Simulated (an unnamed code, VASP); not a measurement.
## CsI: VASP beside the unnamed code

```
CELL_PARAMETERS angstrom
0.00000 3.90508 3.90508
3.90508 0.00000 3.90508
3.90508 3.90508 0.00000
ATOMIC_POSITIONS crystal
Cs 0.00000 0.00000 0.00000
I 0.50000 0.50000 0.50000
```

Alike in both runs: task single point; functional PBEsol; k mesh 4 × 4 × 4; occupations gaussian, width 0.1 eV; no spin polarisation.

|  | VASP | unnamed code |
| --- | --- | --- |
| version | VASP 6.6.1 | unnamed code |
| potentials or method | VASP PAW PBE potentials, release 64 (Cs_sv, I), cutoff 500 eV | scalar-relativistic, plane waves, PAW |
| valence electrons in the cell | 16 | 26 |

```tsv
	VASP	unnamed code	unnamed code less VASP
gap on the k mesh at the Fermi level (eV)	3.78	3.79	+0.010
least direct gap on the mesh (eV)	3.78	3.79	+0.010
pressure (GPa)	-0.5	-0.6	-0.02
```

VASP's potentials were made for PBE, not for PBEsol. VASP's potentials hold 16 valence electrons a cell and the unnamed code's 26, so a difference there can come from the potentials and not from the codes.

Neither program's run includes spin-orbit coupling.

Run times:

|  | VASP | unnamed code |
| --- | --- | --- |
| wall time | not given | 3.6 s |
| run on | 1 core | 1 thread |
| processor | Intel Xeon Platinum 8488C (Sapphire Rapids) | not recorded |
| launch command | `mpirun -np 1 vasp_std > vasp.out` | `dft run input.yaml --threads 1 --pin off --max-ram 1331MiB --backend cpu --events-out ev --progress --plain --runs-dir out` |

Each run was timed once on a host shared with other jobs, which can slow it. A time includes anything else that the run computed. The unnamed code was a development build.
